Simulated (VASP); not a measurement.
# MnHg (P4/mmm) in VASP: further runs

The runs below take MnHg through single point, electric field gradients, with PBE, LDA.

Everything below comes from runs of VASP 6.6.1. Logs are shortened: lines on timing, memory, paths and dates and some standing lists are left out, and cuts for length are marked.

**1. The cell of the first run**

The structure is tetragonal, space group P4/mmm (No. 123). The conventional cell has a = 3.288 Å, b = 3.288 Å, c = 3.313 Å, α = 90.00°, β = 90.00°, γ = 90.00°. Mn (site symmetry 4/mmm) has 8 Hg at 2.85 Å and 6 Mn at 3.29 to 3.31 Å within 3.8 Å. Within 3.8 Å of Hg (site symmetry 4/mmm) lie 8 Mn at 2.85 Å and 6 Hg at 3.29 to 3.31 Å.

**2. Single point, PBE**

File POSCAR:

```
MnHg
1.0
    3.2880000000      0.0000000000      0.0000000000
    0.0000000000      3.2880000000      0.0000000000
    0.0000000000      0.0000000000      3.3130000000
Mn Hg
1 1
Direct
    0.5000000000      0.5000000000      0.5000000000
    0.0000000000      0.0000000000      0.0000000000
```

File INCAR.step1:

```
SYSTEM = MnHg
PREC     = Accurate       ! precision mode
ENCUT    = 520            ! plane-wave cutoff, eV
EDIFF    = 1E-6           ! SCF threshold, eV
ISMEAR   = -1             ! smearing method
SIGMA    = 0.05           ! smearing width, eV
LREAL    = .False.        ! projectors in reciprocal space
LASPH    = .True.         ! aspherical terms in the spheres
NELM     = 60             ! most SCF steps
ALGO     = Normal         ! electronic algorithm
ISIF     = 2              ! what is computed and relaxed
LWAVE    = .False.        ! write WAVECAR
LCHARG   = .True.         ! write CHGCAR
LMAXMIX  = 4              ! l up to which the mixer works
GGA      = PE             ! functional
NBANDS   = 20             ! bands
```

File KPOINTS.step1:

```
regular mesh
0
Gamma
  10 10 10
  0 0 0
```

File INCAR.step2:

```
SYSTEM = MnHg
PREC     = Accurate       ! precision mode
ENCUT    = 520            ! plane-wave cutoff, eV
EDIFF    = 1E-6           ! SCF threshold, eV
ISMEAR   = -5             ! smearing method
SIGMA    = 0.05           ! smearing width, eV
LREAL    = .False.        ! projectors in reciprocal space
LASPH    = .True.         ! aspherical terms in the spheres
NELM     = 60             ! most SCF steps
ALGO     = Normal         ! electronic algorithm
ISIF     = 2              ! what is computed and relaxed
LWAVE    = .False.        ! write WAVECAR
LCHARG   = .False.        ! write CHGCAR
LMAXMIX  = 4              ! l up to which the mixer works
GGA      = PE             ! functional
LORBIT   = 11             ! projections on sites
NEDOS    = 2001           ! points of the DOS
ICHARG   = 11             ! starting density
```

File KPOINTS.step2:

```
regular mesh
0
Gamma
  15 15 15
  0 0 0
```

Potentials or basis: VASP PAW PBE potentials, release 64 (Mn_pv, Hg).

Run with:

```console
cat potpaw_PBE.64/Mn_pv/POTCAR potpaw_PBE.64/Hg/POTCAR > POTCAR
cp INCAR.step1 INCAR
cp KPOINTS.step1 KPOINTS
mpirun -np 1 vasp_std > vasp.out
cp INCAR.step2 INCAR
cp KPOINTS.step2 KPOINTS
mpirun -np 1 vasp_std > vasp.out
```

OUTCAR:

```text
SYSTEM = MnHg
   PREC = Accurate
   ENCUT = 520
   EDIFF = 1E-6
   ISMEAR = -5
   LREAL = .False.
   LASPH = .True.
   NELM = 60
   ISIF = 2
   GGA = PE
   LORBIT = 11
   ICHARG = 11

 ion  position               nearest neighbor table
   1  0.500  0.500  0.500-   2 2.85   2 2.85   2 2.85   2 2.85   2 2.85   2 2.85   2 2.85   2 2.85

   2  0.000  0.000  0.000-   1 2.85   1 2.85   1 2.85   1 2.85   1 2.85   1 2.85   1 2.85   1 2.85

  LATTYP: Found a simple tetragonal cell.
 ALAT       =     3.2880000000
 C/A-ratio  =     1.0076034063

  Lattice vectors:

 A1 = (   3.2880000000,   0.0000000000,   0.0000000000)
 A2 = (   0.0000000000,   3.2880000000,   0.0000000000)
 A3 = (   0.0000000000,   0.0000000000,   3.3130000000)

Analysis of symmetry for initial positions (statically):
=====================================================================
 Subroutine PRICEL returns:
 Original cell was already a primitive cell.

 Routine SETGRP: Setting up the symmetry group for a
 simple tetragonal supercell.

 Subroutine GETGRP returns: Found 16 space group operations
 (whereof 16 operations were pure point group operations)
 out of a pool of 16 trial point group operations.

The static configuration has the point symmetry D_4h.

Analysis of symmetry for dynamics (positions and initial velocities):
=====================================================================
 Subroutine PRICEL returns:
 Original cell was already a primitive cell.

 Routine SETGRP: Setting up the symmetry group for a
 simple tetragonal supercell.

 Subroutine GETGRP returns: Found 16 space group operations
 (whereof 16 operations were pure point group operations)
 out of a pool of 16 trial point group operations.

The dynamic configuration has the point symmetry D_4h.

 Subroutine INISYM returns: Found 16 space group operations
 (whereof 16 operations are pure point group operations),
 and found     1 'primitive' translations

----------------------------------------------------------------------------------------

                                     Primitive cell

  volume of cell :      35.8167

  direct lattice vectors                    reciprocal lattice vectors
     3.288000000  0.000000000  0.000000000     0.304136253  0.000000000  0.000000000
     0.000000000  3.288000000  0.000000000     0.000000000  0.304136253  0.000000000
     0.000000000  0.000000000  3.313000000     0.000000000  0.000000000  0.301841232

  length of vectors
     3.288000000  3.288000000  3.313000000     0.304136253  0.304136253  0.301841232

  position of ions in fractional coordinates (direct lattice)
[... 89 lines left out ...]
   POTIM  = 0.5000    time-step for ionic-motion
   TEBEG  =    0.0;   TEEND  =   0.0 temperature during run
   PSTRESS=    0.0 pullay stress
   NELECT =      25.0000    total number of electrons
   NUPDOWN=      -1.0000    fix difference up-down
   EMIN   =  10.00;   EMAX   =-10.00  energy-range for DOS
   EFERMI =   0.00;   METHOD = LEGACY
   ISMEAR =    -5;   SIGMA  =   0.05  broadening in eV -4-tet -1-fermi 0-gaus
   EFERMI_NEDOS =   21; number of points for ismear=-14 and -15
   IALGO  =     38    algorithm
   IMIX   =      4    mixing-type and parameters
     AMIX     =   0.40;   BMIX     =  1.00
     AMIX_MAG =   1.60;   BMIX_MAG =  1.00
  volume/ion in A,a.u.               =      17.91       120.85
  Fermi-wavevector in a.u.,A,eV,Ry     =   1.452200  2.744260 28.693127  2.108885
  Thomas-Fermi vector in A             =   2.569610
   LORBIT       =     11    0 simple, 1 ext, 2 COOP (PROOUT), +10 PAW based schemes
   GGA     = PE    functional components
   LHFCALC =     F    Hartree Fock is set to
   AEXX    =    0.0000 exact exchange contribution
   IVDW    =     0    specifies the selected vdW correction
   LEPSILON=     F    determine dielectric tensor
   LRPA    =     F    only Hartree local field effects (RPA)
 non-spin polarized calculation
 Fermi weights with tetrahedron method with Bloechl corrections
  energy-cutoff  :      520.00
  volume of cell :       35.82
 maximum number of plane-waves:       980

 number of electron      25.0000001 magnetization

 Free energy of the ion-electron system (eV)
  ---------------------------------------------------
  ext. energy  EPLUGINS =         0.00000000
  ---------------------------------------------------
  free energy    TOTEN  =        -7.07996231 eV

  energy without entropy =       -7.07996231  energy(sigma->0) =       -7.07996231

 E-fermi :   4.9372     XC(G=0): -11.8233

 val. band max:        4.9773309259   @ k =   0.1333   0.1333   0.1333
 cond. band min:       4.9198226428   @ k =   0.4667   0.0000   0.3333
 fundamental gap:     -0.0575082832
 Fermi energy:         4.9371536834

 k-point     1 :       0.0000    0.0000    0.0000
  band No.  band energies     occupation
      1     -42.7331      2.00000
      2     -42.7320      2.00000
      3     -42.7320      2.00000
      4      -4.0314      2.00000
      5      -2.8687      2.00000
      6      -2.8546      2.00000
[... 433 lines left out ...]
      3     -42.7317      2.00000
      4      -2.7308      2.00000
      5      -2.4297      2.00000
      6      -2.1690      2.00000
[... 8 lines left out ...]
     15       6.4490      0.00000
     16      10.0198      0.00000

 [... further k-points ...]

------------------------ aborting loop because EDIFF is reached ----------------------------------------

  FORCE on cell =-STRESS in cart. coord.  units (eV):
  Direction    XX          YY          ZZ          XY          YZ          ZX
  --------------------------------------------------------------------------------------
  -------------------------------------------------------------------------------------
  Total       -3.2935508     -3.2935508     -3.3157756      0.0000000     -0.0000000     -0.0000000
  in kB     -147.3295625   -147.3295625   -148.3237387      0.0000000     -0.0000000     -0.0000000
  external PRESSURE =    -147.6609545 kB  Pullay stress =       0.0000000 kB

 VOLUME and BASIS-vectors are now :
 -----------------------------------------------------------------------------
  energy-cutoff  :      520.00
  volume of cell :       35.82
      direct lattice vectors                 reciprocal lattice vectors
     3.288000000  0.000000000  0.000000000     0.304136253  0.000000000  0.000000000
     0.000000000  3.288000000  0.000000000     0.000000000  0.304136253  0.000000000
     0.000000000  0.000000000  3.313000000     0.000000000  0.000000000  0.301841232

 POSITION                                       TOTAL-FORCE (eV/Angst)
 -----------------------------------------------------------------------------------
      1.64400      1.64400      1.65650         0.000000      0.000000      0.000000
      0.00000      0.00000      0.00000         0.000000      0.000000      0.000000
 -----------------------------------------------------------------------------------
    total drift:                                0.000000      0.000000     -0.000000

  FREE ENERGIE OF THE ION-ELECTRON SYSTEM (eV)
  ---------------------------------------------------
  free  energy   TOTEN  =        -7.0799623071 eV

  energy  without entropy=       -7.0799623071  energy(sigma->0) =       -7.07996231

 total charge

# of ion       s       p       d       tot
------------------------------------------
    1        0.225   6.152   5.081  11.458
    2        0.794   0.497   9.249  10.540
--------------------------------------------------
tot          1.019   6.649  14.330  21.998
```

Run time: 2.1 min. Hardware: 1 thread of Intel Xeon 8259CL, shared host; peak memory 0.29 GiB.

Results:

- Valence electrons inside the program's atomic spheres: Mn 11.46; Hg 10.54

Levels at points of the mesh, in eV from the Fermi level:
```csv
k point,band 9,band 10,band 11,band 12,band 13,band 14,band 15,band 16
"(0.00, 0.00, 0.00)",-6.60,-0.75,-0.73,0.25,0.25,0.26,5.69,5.91
```

Caveat: spin-orbit coupling is left out, which moves the levels of the heavy elements; the run has no spin polarisation; tetrahedron occupations give inexact forces and stress in metals. Spin polarisation is off, so any magnetic state and its effect on volume and gap are missing.

[end of part 1 of 2]
